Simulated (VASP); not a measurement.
# MoS2 in VASP: single point with PBEsol

Aim: the single point of MoS2 with PBEsol.

All numbers are computed with VASP 6.6.1; they aren't measurements. Logs are shortened: lines on timing, memory, paths and dates and some standing lists are left out, and cuts for length are marked.

### 1 The cell of the first run

The cell holds a sheet with vacuum, 3 atoms: a = 3.141 Å, b = 3.141 Å, c = 30.040 Å, α = 90.00°, β = 90.00°, γ = 120.00°.

### 2 Single point, PBEsol

INCAR

```
SYSTEM = MoS2
PREC     = Accurate       ! precision mode
ENCUT    = 400            ! plane-wave cutoff, eV
EDIFF    = 1E-6           ! SCF threshold, eV
ISMEAR   = 0              ! smearing method
SIGMA    = 0.03           ! smearing width, eV
LREAL    = .False.        ! projectors in reciprocal space
LASPH    = .True.         ! aspherical terms in the spheres
NELM     = 120            ! most SCF steps
ALGO     = Normal         ! electronic algorithm
ISIF     = 2              ! what is computed and relaxed
LWAVE    = .False.        ! write WAVECAR
LCHARG   = .True.         ! write CHGCAR
LDIPOL   = .True.       
IDIPOL   = 3            
DIPOL    = 0.5 0.5 0.285
GGA      = PS             ! functional
LELF     = .True.         ! ELF
LVHAR    = .True.       
LVACPOTAV= .True.       
NBANDS   = 20             ! bands
GGA_COMPAT= .False.      
NELMDL   = -8
```

KPOINTS

```
regular mesh
0
Gamma
  12 12 1
  0 0 0
```

POSCAR

```
MoS2
1.0
    3.1406556469      0.0000000000      0.0000000000
   -1.5703278234      2.7198875748      0.0000000000
    0.0000000000      0.0000000000     30.0399999981
S Mo
2 1
Direct
    0.6666666667      0.3333333333      0.2330742880
    0.6666666667      0.3333333333      0.3368325030
    0.3333333333      0.6666666667      0.2849533955
```

Potentials or basis: VASP PAW PBE potentials, release 64 (S, Mo_sv).

Command:

```
cat potpaw_PBE.64/S/POTCAR potpaw_PBE.64/Mo_sv/POTCAR > POTCAR
mpirun -np 1 vasp_std > vasp.out
```

OUTCAR:

```text
SYSTEM = MoS2
   PREC = Accurate
   ENCUT = 400
   EDIFF = 1E-6
   ISMEAR = 0
   LREAL = .False.
   LASPH = .True.
   NELM = 120
   ISIF = 2
   GGA = PS
   NELMDL = -8

 ion  position               nearest neighbor table
   1  0.667  0.333  0.233-   3 2.39   3 2.39   3 2.39
   2  0.667  0.333  0.337-   3 2.39   3 2.39   3 2.39
   3  0.333  0.667  0.285-   1 2.39   2 2.39   1 2.39   2 2.39   1 2.39   2 2.39

  LATTYP: Found a hexagonal cell.
 ALAT       =     3.1406556469
 C/A-ratio  =     9.5648817876

  Lattice vectors:

 A1 = (   3.1406556469,   0.0000000000,   0.0000000000)
 A2 = (  -1.5703278234,   2.7198875748,   0.0000000000)
 A3 = (   0.0000000000,   0.0000000000,  30.0399999981)

Analysis of symmetry for initial positions (statically):
=====================================================================
 Subroutine PRICEL returns:
 Original cell was already a primitive cell.

 Routine SETGRP: Setting up the symmetry group for a
 hexagonal supercell.

 Subroutine GETGRP returns: Found 12 space group operations
 (whereof  6 operations were pure point group operations)
 out of a pool of 24 trial point group operations.

The static configuration has the point symmetry C_3v.
 The point group associated with its full space group is D_3h.

Analysis of symmetry for dynamics (positions and initial velocities):
=====================================================================
 Subroutine PRICEL returns:
 Original cell was already a primitive cell.

 Routine SETGRP: Setting up the symmetry group for a
 hexagonal supercell.

 Subroutine GETGRP returns: Found 12 space group operations
 (whereof  6 operations were pure point group operations)
 out of a pool of 24 trial point group operations.

The dynamic configuration has the point symmetry C_3v.
 The point group associated with its full space group is D_3h.

 Subroutine INISYM returns: Found 12 space group operations
 (whereof  6 operations are pure point group operations),
 and found     1 'primitive' translations

----------------------------------------------------------------------------------------

                                     Primitive cell

  volume of cell :     256.6086

  direct lattice vectors                    reciprocal lattice vectors
     3.140655647  0.000000000  0.000000000     0.318404853  0.183831128  0.000000000
[... 82 lines left out ...]
   EDIFF  = 0.1E-05   stopping-criterion for ELM
   LREAL  =      F    real-space projection
   EDIFFG = 0.1E-04   stopping-criterion for IOM
   NSW    =      0    number of steps for IOM
   IBRION =     -1    ionic relax: 0-MD 1-quasi-New 2-CG
   NFREE  =      0    steps in history (QN), initial steepest desc. (CG)
   ISIF   =      2    stress and relaxation
   ISYM   =      2    0-nonsym 1-usesym 2-fastsym
   POTIM  = 0.5000    time-step for ionic-motion
   TEBEG  =    0.0;   TEEND  =   0.0 temperature during run
   PSTRESS=    0.0 pullay stress
   NELECT =      26.0000    total number of electrons
   NUPDOWN=      -1.0000    fix difference up-down
   EMIN   =  10.00;   EMAX   =-10.00  energy-range for DOS
   EFERMI =   0.00;   METHOD = LEGACY
   ISMEAR =     0;   SIGMA  =   0.03  broadening in eV -4-tet -1-fermi 0-gaus
   EFERMI_NEDOS =   21; number of points for ismear=-14 and -15
   IALGO  =     38    algorithm
   IMIX   =      4    mixing-type and parameters
     AMIX     =   0.40;   BMIX     =  1.00
     AMIX_MAG =   1.60;   BMIX_MAG =  1.00
  volume/ion in A,a.u.               =      85.54       577.23
  Fermi-wavevector in a.u.,A,eV,Ry     =   0.763207  1.442252  7.925184  0.582485
  Thomas-Fermi vector in A             =   1.862838
   LORBIT       =      0    0 simple, 1 ext, 2 COOP (PROOUT), +10 PAW based schemes
   GGA     = PS    functional components
   LHFCALC =     F    Hartree Fock is set to
   AEXX    =    0.0000 exact exchange contribution
   IVDW    =     0    specifies the selected vdW correction
   LEPSILON=     F    determine dielectric tensor
   LRPA    =     F    only Hartree local field effects (RPA)
 non-spin polarized calculation
 Gauss-broadening in eV      SIGMA  =   0.03
  energy-cutoff  :      400.00
  volume of cell :      256.61
 maximum number of plane-waves:      4686
   NGX = 11   NGY = 11   NGZ = 97

 dipolmoment           0.000000      0.000000     -0.000006 electrons x Angstroem

 number of electron      26.0000005 magnetization

 dipolmoment           0.000000      0.000000      0.000004 electrons x Angstroem

 Free energy of the ion-electron system (eV)
  ---------------------------------------------------
  ext. energy  EPLUGINS =         0.00000000
  ---------------------------------------------------
  free energy    TOTEN  =       -23.42293045 eV

  energy without entropy =      -23.42293045  energy(sigma->0) =      -23.42293045

 E-fermi :  -2.9691     XC(G=0):  -2.6015

 val. band max:       -3.2935166009   @ k =   0.3333   0.3333   0.0000
 cond. band min:      -1.4823345877   @ k =   0.3333   0.3333   0.0000
 fundamental gap:      1.8111820132
 Fermi energy:        -2.9690696047

 k-point     1 :       0.0000    0.0000    0.0000
  band No.  band energies     occupation
      1     -63.9872      2.00000
      2     -38.2026      2.00000
      3     -37.9382      2.00000
      4     -37.9382      2.00000
      5     -17.5146      2.00000
      6     -16.1539      2.00000
[... 426 lines left out ...]
     19       4.3406      0.00000
     20       6.3811      0.00000

------------------------ aborting loop because EDIFF is reached ----------------------------------------

  FORCE on cell =-STRESS in cart. coord.  units (eV):
  Direction    XX          YY          ZZ          XY          YZ          ZX
  --------------------------------------------------------------------------------------
  -------------------------------------------------------------------------------------
  Total       -0.0899993     -0.0899993     -0.1074606     -0.0000000     -0.0000000      0.0000000
  in kB       -0.5619249     -0.5619249     -0.6709476     -0.0000000     -0.0000000      0.0000000
  external PRESSURE =      -0.5982658 kB  Pullay stress =       0.0000000 kB

 VOLUME and BASIS-vectors are now :
 -----------------------------------------------------------------------------
  energy-cutoff  :      400.00
  volume of cell :      256.61
      direct lattice vectors                 reciprocal lattice vectors
     3.140655647  0.000000000  0.000000000     0.318404853  0.183831128  0.000000000
    -1.570327823  2.719887575  0.000000000     0.000000000  0.367662255  0.000000000
     0.000000000  0.000000000 30.039999998     0.000000000  0.000000000  0.033288948

 POSITION                                       TOTAL-FORCE (eV/Angst)
 -----------------------------------------------------------------------------------
      1.57033      0.90663      7.00155         0.000000      0.000000     -0.002068
      1.57033      0.90663     10.11845         0.000000      0.000000      0.002068
     -0.00000      1.81326      8.56000        -0.000000     -0.000000      0.000000
 -----------------------------------------------------------------------------------
    total drift:                                0.000001     -0.000000      0.000062

  FREE ENERGIE OF THE ION-ELECTRON SYSTEM (eV)
  ---------------------------------------------------
  free  energy   TOTEN  =       -23.4229304499 eV

  energy  without entropy=      -23.4229304499  energy(sigma->0) =      -23.42293045

 vacuum level on the upper side and lower side of the slab         2.646         2.646
```

OSZICAR:

```text
N       E                     dE             d eps       ncg     rms          rms(c)
DAV:   1     0.130520431221E+03    0.13052E+03   -0.11744E+04  1064   0.795E+02
DAV:   2    -0.139151678354E+02   -0.14444E+03   -0.13975E+03  1072   0.194E+02
DAV:   3    -0.247361954352E+02   -0.10821E+02   -0.10756E+02  1016   0.492E+01
[... 18 lines left out ...]
DAV:  22    -0.234229144160E+02   -0.95912E-05   -0.22636E-07   732   0.237E-03    0.880E-04
DAV:  23    -0.234229232667E+02   -0.88507E-05   -0.26003E-07   684   0.159E-03    0.532E-04
DAV:  24    -0.234229279836E+02   -0.47169E-05   -0.13806E-07   700   0.916E-04    0.405E-04
DAV:  25    -0.234229296193E+02   -0.16357E-05   -0.23135E-08   572   0.460E-04    0.285E-04
DAV:  26    -0.234229304499E+02   -0.83055E-06   -0.91234E-09   508   0.332E-04
   1 F= -.23422930E+02 E0= -.23422930E+02  d E =-.376042E-54
```

stdout:

```text
POSCAR found type information on POSCAR S Mo
 POSCAR found :  2 types and       3 ions
 scaLAPACK will be used
 -----------------------------------------------------------------------------
[... 23 lines left out ...]
|     Did not find any points to average over, which means that no vacuum     |
|     field-free region was found. Please increase the size of  your cell     |
|     in the dimension of the dipole correction to obtain accurate            |
|     workfunction values.                                                    |
|                                                                             |
 -----------------------------------------------------------------------------
```

It took 75 s on 1 thread of Intel Xeon 8481C, shared host; peak memory 0.29 GiB.

What came out:

```yaml
Free_energy: -23.4229 eV
Band_gap_on_the_k_mesh: 1.81 eV
```

Forces in eV/Å, atoms in the order of the input:
```
S    0.000  0.000 -0.002
S    0.000  0.000  0.002
Mo   0.000  0.000  0.000
```

Caveat: the PAW data sets were made with another functional, which shifts forces and pressure a little.
